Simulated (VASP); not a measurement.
# WS2 in VASP: further runs

Runs on WS2. Level: PBEsol. Tasks: single point.

Program: VASP 6.6.1. These are calculated values, not measurements. Logs are shortened: lines on timing, memory, paths and dates and some standing lists are left out, and cuts for length are marked.

### 1 The cell of the first run

The cell holds a slab with vacuum, 9 atoms: a = 3.146 Å, b = 3.146 Å, c = 28.351 Å, α = 90.00°, β = 90.00°, γ = 120.00°.

### 2 Single point, PBEsol

Contents of INCAR:

```
  PREC = Accurate
  ENCUT = 520
  EDIFF = 1E-7
  ISMEAR = 0
  SIGMA = 0.02
  LREAL = F
  LASPH = T
  NELM = 80
  ALGO = Normal
  ISIF = 2
  LWAVE = F
  LCHARG = F
  GGA = PS
  NBANDS = 49
```

Contents of KPOINTS:

```
regular mesh
0
Gamma
  12 12 1
```

Contents of POSCAR:

```
WS2
1.0
    3.1459399517      0.0000000000      0.0000000000
   -1.5729699759      2.7244639170      0.0000000000
    0.0000000000      0.0000000000     28.3508104559
W S
3 6
Direct
    0.6666666667      0.3333333333      0.6597119737
    0.3333333333      0.6666666667      0.8836411556
    0.3333333333      0.6666666667      0.4358248601
    0.6666666667      0.3333333333      0.9388979177
    0.6666666667      0.3333333333      0.4911235363
    0.3333333333      0.6666666667      0.7150063318
    0.6666666667      0.3333333333      0.8283426687
    0.6666666667      0.3333333333      0.3805679253
    0.3333333333      0.6666666667      0.6044176208
```

Potentials or basis: VASP PAW PBE potentials, release 64 (W_sv, S).

Run with:

```bash
$ cat potpaw_PBE.64/W_sv/POTCAR potpaw_PBE.64/S/POTCAR > POTCAR
$ mpirun -np 1 vasp_std > vasp.out
```

OUTCAR:

```text
PREC = Accurate
   ENCUT = 520
   EDIFF = 1E-7
   ISMEAR = 0
   LREAL = F
   LASPH = T
   NELM = 80
   ISIF = 2
   GGA = PS

 ion  position               nearest neighbor table
   1  0.667  0.333  0.660-   9 2.40   9 2.40   9 2.40   6 2.40   6 2.40   6 2.40
   2  0.333  0.667  0.884-   4 2.40   4 2.40   4 2.40   7 2.40   7 2.40   7 2.40
   3  0.333  0.667  0.436-   8 2.40   8 2.40   8 2.40   5 2.40   5 2.40   5 2.40
   4  0.667  0.333  0.939-   2 2.40   2 2.40   2 2.40
   5  0.667  0.333  0.491-   3 2.40   3 2.40   3 2.40
   6  0.333  0.667  0.715-   1 2.40   1 2.40   1 2.40
   7  0.667  0.333  0.828-   2 2.40   2 2.40   2 2.40
   8  0.667  0.333  0.381-   3 2.40   3 2.40   3 2.40
   9  0.333  0.667  0.604-   1 2.40   1 2.40   1 2.40

  LATTYP: Found a hexagonal cell.
 ALAT       =     3.1459399517
 C/A-ratio  =     9.0118727284

  Lattice vectors:

 A1 = (   3.1459399517,   0.0000000000,   0.0000000000)
 A2 = (  -1.5729699759,   2.7244639170,   0.0000000000)
 A3 = (   0.0000000000,   0.0000000000,  28.3508104559)

Analysis of symmetry for initial positions (statically):
=====================================================================
 Subroutine PRICEL returns:
 Original cell was already a primitive cell.

 Routine SETGRP: Setting up the symmetry group for a
 hexagonal supercell.

 Subroutine GETGRP returns: Found  6 space group operations
 (whereof  6 operations were pure point group operations)
 out of a pool of 24 trial point group operations.

The static configuration has the point symmetry C_3v.

Analysis of symmetry for dynamics (positions and initial velocities):
=====================================================================
 Subroutine PRICEL returns:
 Original cell was already a primitive cell.

 Routine SETGRP: Setting up the symmetry group for a
 hexagonal supercell.

 Subroutine GETGRP returns: Found  6 space group operations
 (whereof  6 operations were pure point group operations)
 out of a pool of 24 trial point group operations.

The dynamic configuration has the point symmetry C_3v.

 Subroutine INISYM returns: Found  6 space group operations
 (whereof  6 operations are pure point group operations),
 and found     1 'primitive' translations

----------------------------------------------------------------------------------------

                                     Primitive cell

  volume of cell :     242.9948

  direct lattice vectors                    reciprocal lattice vectors
     3.145939952  0.000000000  0.000000000     0.317870021  0.183522342  0.000000000
    -1.572969976  2.724463917  0.000000000     0.000000000  0.367044685  0.000000000
     0.000000000  0.000000000 28.350810456     0.000000000  0.000000000  0.035272360

  length of vectors
     3.145939952  3.145939952 28.350810456     0.367044685  0.367044685  0.035272360

  position of ions in fractional coordinates (direct lattice)
     0.666666667  0.333333333  0.659711974
     0.333333333  0.666666667  0.883641156
     0.333333333  0.666666667  0.435824860
     0.666666667  0.333333333  0.938897918
     0.666666667  0.333333333  0.491123536
     0.333333333  0.666666667  0.715006332
     0.666666667  0.333333333  0.828342669
     0.666666667  0.333333333  0.380567925
     0.333333333  0.666666667  0.604417621

  ion indices of the primitive-cell ions
   primitive index   ion index
                 1           1
                 2           2
                 3           3
                 4           4
                 5           5
                 6           6
                 7           7
                 8           8
                 9           9

----------------------------------------------------------------------------------------

 KPOINTS: regular mesh

Automatic generation of k-mesh.
 Grid dimensions read from file:
 generate k-points for:   12   12    1

 Generating k-lattice:

  Cartesian coordinates                     Fractional coordinates (reciprocal lattice)
     0.026489168  0.015293529  0.000000000     0.083333333  0.000000000  0.000000000
     0.000000000  0.030587057  0.000000000     0.000000000  0.083333333  0.000000000
     0.000000000  0.000000000  0.035272360     0.000000000  0.000000000  1.000000000

  Length of vectors
     0.030587057  0.030587057  0.035272360

  Shift w.r.t. Gamma in fractional coordinates (k-lattice)
     0.000000000  0.000000000  0.000000000

 Subroutine IBZKPT returns following result:
 ===========================================

 Found     19 irreducible k-points:

 Following reciprocal coordinates:
            Coordinates               Weight
  0.000000  0.000000  0.000000      1.000000
  0.083333  0.000000  0.000000      6.000000
  0.166667 -0.000000  0.000000      6.000000
  0.250000 -0.000000  0.000000      6.000000
  0.333333  0.000000  0.000000      6.000000
  0.416667  0.000000  0.000000      6.000000
[... 11 lines left out ...]
  0.333333  0.250000  0.000000     12.000000
  0.333333  0.333333  0.000000      2.000000
   k-points           NKPTS =     19   k-points in BZ     NKDIM =     19   number of bands    NBANDS=     49
   number of dos      NEDOS =    301   number of ions     NIONS =      9
   total plane-waves  NPLWV = 124416
   dimension x,y,z NGX =    24 NGY =   24 NGZ =  216
   dimension x,y,z NGXF=    48 NGYF=   48 NGZF=  432
   ions per type =               3   6
   NGX,Y,Z   is equivalent  to a cutoff of  12.68, 12.68, 12.67 a.u.
   NGXF,Y,Z  is equivalent  to a cutoff of  25.37, 25.37, 25.33 a.u.
 SYSTEM =  unknown system
   PREC   = accura    normal or accurate (medium, high low for compatibility)
   ISTART =      0    job   : 0-new  1-cont  2-samecut
   ICHARG =      2    charge: 1-file 2-atom 10-const
   ISPIN  =      1    spin polarized calculation?
   LNONCOLLINEAR =      F non collinear calculations
   LSORBIT =      F    spin-orbit coupling
   LASPH  =      T    aspherical Exc in radial PAW
   ENCUT  =  520.0 eV  38.22 Ry    6.18 a.u.   5.85  5.85 52.71*2*pi/ulx,y,z
   NELM   =     80;   NELMIN=  2; NELMDL= -5     # of ELM steps
   EDIFF  = 0.1E-06   stopping-criterion for ELM
   LREAL  =      F    real-space projection
   EDIFFG = 0.1E-05   stopping-criterion for IOM
   NSW    =      0    number of steps for IOM
   IBRION =     -1    ionic relax: 0-MD 1-quasi-New 2-CG
   NFREE  =      0    steps in history (QN), initial steepest desc. (CG)
   ISIF   =      2    stress and relaxation
   ISYM   =      2    0-nonsym 1-usesym 2-fastsym
   POTIM  = 0.5000    time-step for ionic-motion
   TEBEG  =    0.0;   TEEND  =   0.0 temperature during run
   PSTRESS=    0.0 pullay stress
   NELECT =      78.0000    total number of electrons
   NUPDOWN=      -1.0000    fix difference up-down
   EMIN   =  10.00;   EMAX   =-10.00  energy-range for DOS
   EFERMI =   0.00;   METHOD = LEGACY
   ISMEAR =     0;   SIGMA  =   0.02  broadening in eV -4-tet -1-fermi 0-gaus
   EFERMI_NEDOS =   21; number of points for ismear=-14 and -15
   IALGO  =     38    algorithm
   IMIX   =      4    mixing-type and parameters
     AMIX     =   0.40;   BMIX     =  1.00
     AMIX_MAG =   1.60;   BMIX_MAG =  1.00
  volume/ion in A,a.u.               =      27.00       182.20
  Fermi-wavevector in a.u.,A,eV,Ry     =   1.120919  2.118229 17.095153  1.256458
  Thomas-Fermi vector in A             =   2.257568
   LORBIT       =      0    0 simple, 1 ext, 2 COOP (PROOUT), +10 PAW based schemes
   GGA     = PS    functional components
   LHFCALC =     F    Hartree Fock is set to
   AEXX    =    0.0000 exact exchange contribution
   IVDW    =     0    specifies the selected vdW correction
   LEPSILON=     F    determine dielectric tensor
   LRPA    =     F    only Hartree local field effects (RPA)
 non-spin polarized calculation
 Gauss-broadening in eV      SIGMA  =   0.02
  energy-cutoff  :      520.00
  volume of cell :      242.99
 maximum number of plane-waves:      6578
 NGX is ok and might be reduce to    24

 number of electron      77.9999991 magnetization

 Free energy of the ion-electron system (eV)
  ---------------------------------------------------
  ext. energy  EPLUGINS =         0.00000000
  ---------------------------------------------------
  free energy    TOTEN  =       -75.80138759 eV

  energy without entropy =      -75.80138759  energy(sigma->0) =      -75.80138759

 E-fermi :   3.1166     XC(G=0):  -7.6491

 val. band max:        2.8622929659   @ k =   0.0000   0.0000   0.0000
 cond. band min:       4.2045887388   @ k =   0.1667   0.1667   0.0000
 fundamental gap:      1.3422957729
 Fermi energy:         3.1165662866

 k-point     1 :       0.0000    0.0000    0.0000
  band No.  band energies     occupation
      1     -71.4423      2.00000
      2     -71.4407      2.00000
      3     -71.4407      2.00000
      4     -35.7205      2.00000
      5     -35.7190      2.00000
      6     -35.7190      2.00000
[... 41 lines left out ...]
     48       5.6283      0.00000
     49       5.6629      0.00000

 k-point     2 :       0.0833    0.0000    0.0000
  band No.  band energies     occupation
      1     -71.4410      2.00000
      2     -71.4393      2.00000
      3     -71.4393      2.00000
      4     -35.7158      2.00000
      5     -35.7142      2.00000
      6     -35.7142      2.00000
[... 41 lines left out ...]
     48       5.5601      0.00000
     49       5.6787      0.00000

 k-point     3 :       0.1667   -0.0000    0.0000
  band No.  band energies     occupation
      1     -71.4373      2.00000
      2     -71.4357      2.00000
      3     -71.4356      2.00000
      4     -35.7028      2.00000
      5     -35.7013      2.00000
      6     -35.7013      2.00000
[... 821 lines left out ...]
     48       6.4398      0.00000
     49       7.7404      0.00000

 k-point    19 :       0.3333    0.3333    0.0000
  band No.  band energies     occupation
      1     -71.4198      2.00000
      2     -71.4182      2.00000
      3     -71.4182      2.00000
      4     -35.8096      2.00000
      5     -35.8081      2.00000
      6     -35.8081      2.00000
[... 41 lines left out ...]
     48       6.6086      0.00000
     49       8.1084      0.00000

------------------------ aborting loop because EDIFF is reached ----------------------------------------

  FORCE on cell =-STRESS in cart. coord.  units (eV):
  Direction    XX          YY          ZZ          XY          YZ          ZX
  --------------------------------------------------------------------------------------
  -------------------------------------------------------------------------------------
  Total        0.1196196      0.1196196      0.1354451     -0.0000000      0.0000000     -0.0000000
  in kB        0.7887073      0.7887073      0.8930527     -0.0000000      0.0000000     -0.0000000
  external PRESSURE =       0.8234891 kB  Pullay stress =       0.0000000 kB

 VOLUME and BASIS-vectors are now :
 -----------------------------------------------------------------------------
  energy-cutoff  :      520.00
  volume of cell :      242.99
      direct lattice vectors                 reciprocal lattice vectors
     3.145939952  0.000000000  0.000000000     0.317870021  0.183522342  0.000000000
    -1.572969976  2.724463917  0.000000000     0.000000000  0.367044685  0.000000000
     0.000000000  0.000000000 28.350810456     0.000000000  0.000000000  0.035272360

 POSITION                                       TOTAL-FORCE (eV/Angst)
 -----------------------------------------------------------------------------------
      1.57297      0.90815     18.70337         0.000000      0.000000      0.000079
     -0.00000      1.81631     25.05194         0.000000     -0.000000      0.000592
     -0.00000      1.81631     12.35599         0.000000     -0.000000     -0.000668
      1.57297      0.90815     26.61852        -0.000000      0.000000      0.023057
      1.57297      0.90815     13.92375         0.000000     -0.000000      0.022063
     -0.00000      1.81631     20.27101        -0.000000      0.000000      0.021784
      1.57297      0.90815     23.48419         0.000000      0.000000     -0.022293
      1.57297      0.90815     10.78941         0.000000      0.000000     -0.022948
     -0.00000      1.81631     17.13573        -0.000000      0.000000     -0.021666
 -----------------------------------------------------------------------------------
    total drift:                                0.000000     -0.000000     -0.000002

  FREE ENERGIE OF THE ION-ELECTRON SYSTEM (eV)
  ---------------------------------------------------
  free  energy   TOTEN  =       -75.8013875942 eV

  energy  without entropy=      -75.8013875942  energy(sigma->0) =      -75.80138759
```

It took 5.8 min on 1 thread of Intel Xeon Platinum 8259CL at 2.50GHz (Skylake/Cascade Lake), shared host; peak memory 0.43 GiB.

What came out:

```yaml
Free_energy: -75.8014 eV
Largest_force: 0.023 eV/Å
Band_gap_on_the_k_mesh: 1.34 eV (least direct gap 1.89 eV)
```

Forces on the atoms (eV/Å):
```
W    0.000  0.000  0.000
W    0.000  0.000  0.001
W    0.000  0.000 -0.001
S    0.000  0.000  0.023
S    0.000  0.000  0.022
S    0.000  0.000  0.022
S    0.000  0.000 -0.022
S    0.000  0.000 -0.023
S    0.000  0.000 -0.022
```

Caveat: there is no dipole correction, which matters where the two faces differ; the PAW data sets were made with another functional, which shifts forces and pressure a little; spin-orbit coupling is left out, which moves the levels of the heavy elements.

### 3 Single point, PBEsol

This run uses another cell than the first one.

Contents of INCAR:

```
SYSTEM = WS2
PREC = Accurate ; ENCUT = 520
EDIFF = 1E-6 ; ISMEAR = 0
SIGMA = 0.02 ; LREAL = .False.
LASPH = .True. ; NELM = 80
ALGO = Normal ; ISIF = 2
LWAVE = .False. ; LCHARG = .False.
GGA = PS ; NBANDS = 49
```

Contents of KPOINTS:

```
regular mesh
0
Gamma
  12 12 1
  0 0 0
```

Contents of POSCAR:

```
WS2
1.0
    3.1931290909      0.0000000000      0.0000000000
   -1.5965645454      2.7653309103      0.0000000000
    0.0000000000      0.0000000000     28.1232426790
W S
3 6
Direct
    0.6666666667      0.3333333333      0.6597254118
    0.3333333333      0.6666666667      0.8840430837
    0.3333333333      0.6666666667      0.4354095038
    0.6666666667      0.3333333333      0.9391460537
    0.6666666667      0.3333333333      0.4905533993
    0.3333333333      0.6666666667      0.7148631995
    0.6666666667      0.3333333333      0.8288991773
    0.6666666667      0.3333333333      0.3803065262
    0.3333333333      0.6666666667      0.6045876348
```

Potentials or basis: VASP PAW PBE potentials, release 64 (W_sv, S).

Run with:

```bash
$ cat potpaw_PBE.64/W_sv/POTCAR potpaw_PBE.64/S/POTCAR > POTCAR
$ mpirun -np 1 vasp_std > vasp.out
```

Wall time 6.1 min (1 thread of Intel Xeon Platinum 8488C (Sapphire Rapids), shared host); peak memory 0.42 GiB.

It converged, with:

```yaml
Free_energy: -75.7398 eV
Largest_force: 0.022 eV/Å
Band_gap_on_the_k_mesh: 1.16 eV (least direct gap 1.68 eV)
```

Forces in eV/Å, atoms in the order of the input:
```
W    0.000  0.000  0.000
W    0.000  0.000  0.001
W    0.000  0.000 -0.001
S    0.000  0.000  0.022
S    0.000  0.000  0.020
S    0.000  0.000  0.021
S    0.000  0.000 -0.020
S    0.000  0.000 -0.022
S    0.000  0.000 -0.021
```

Levels at points of the mesh, in eV from the valence-band top:
```tsv
k point	band 36	band 37	band 38	band 39	band 40	band 41	band 42	band 43
(0.00, 0.00, 0.00)	-1.89	-0.75	-0.32	0.00	2.31	2.31	2.32	2.32
(0.50, 0.00, 0.00)	-1.83	-1.54	-1.47	-1.43	2.23	2.24	2.25	2.65
```

Caveat: there is no dipole correction, which matters where the two faces differ; the PAW data sets were made with another functional, which shifts forces and pressure a little; spin-orbit coupling is left out, which moves the levels of the heavy elements.

### 4 Single point, PBEsol (biaxial strain in the a-b plane: +3.0 %)

Contents of INCAR:

```
SYSTEM = WS2
ALGO = Normal ; EDIFF = 1E-7
ENCUT = 520 ; GGA = PS
ISIF = 2 ; ISMEAR = 0
LASPH = .TRUE. ; LCHARG = .FALSE.
LREAL = .FALSE. ; LWAVE = .FALSE.
NBANDS = 49 ; NELM = 80
PREC = Accurate ; SIGMA = 0.02
```

Contents of KPOINTS:

```
k-points
0
G
  12 12 1
  0 0 0
```

Edit POSCAR of step 3 so:

```diff
@@ -2,5 +2,5 @@
 1.0
-    3.1931290909      0.0000000000      0.0000000000
-   -1.5965645454      2.7653309103      0.0000000000
-    0.0000000000      0.0000000000     28.1232426790
+    3.2403181907      0.0000000000      0.0000000000
+   -1.6201590954      2.8061978695      0.0000000000
+    0.0000000000      0.0000000000     27.8404877856
 W S
```

Run with:

```bash
$ cat potpaw_PBE.64/W_sv/POTCAR potpaw_PBE.64/S/POTCAR > POTCAR
$ mpirun -np 1 vasp_std > vasp.out
```

It took 7.2 min on 1 thread of Intel Xeon Platinum 8488C (Sapphire Rapids), shared host; peak memory 0.43 GiB.

Results (log left out):

| Item | Value |
| --- | --- |
| Free energy | -75.5548 eV |
| Largest force | 0.008 eV/Å |
| Band gap on the k mesh | 0.82 eV (least direct gap 1.51 eV) |

Forces in eV/Å, atoms in the order of the input:
```
W    0.000  0.000  0.000
W    0.000  0.000  0.003
W    0.000  0.000 -0.003
S    0.000  0.000  0.008
S    0.000  0.000  0.003
S    0.000  0.000  0.003
S    0.000  0.000 -0.003
S    0.000  0.000 -0.008
S    0.000  0.000 -0.003
```

Levels at points of the mesh, in eV from the valence-band top:
```tsv
k point	band 36	band 37	band 38	band 39	band 40	band 41	band 42	band 43
(0.00, 0.00, 0.00)	-1.83	-0.70	-0.29	0.00	2.07	2.07	2.08	2.08
(0.50, 0.00, 0.00)	-2.08	-1.63	-1.56	-1.51	1.89	1.90	1.92	2.34
```

Caveat: the cell differs from its parent crystal (biaxial strain in the a-b plane: +3.0 %); there is no dipole correction, which matters where the two faces differ; the PAW data sets were made with another functional, which shifts forces and pressure a little; spin-orbit coupling is left out, which moves the levels of the heavy elements.

(Continued in part 2 of 2.)
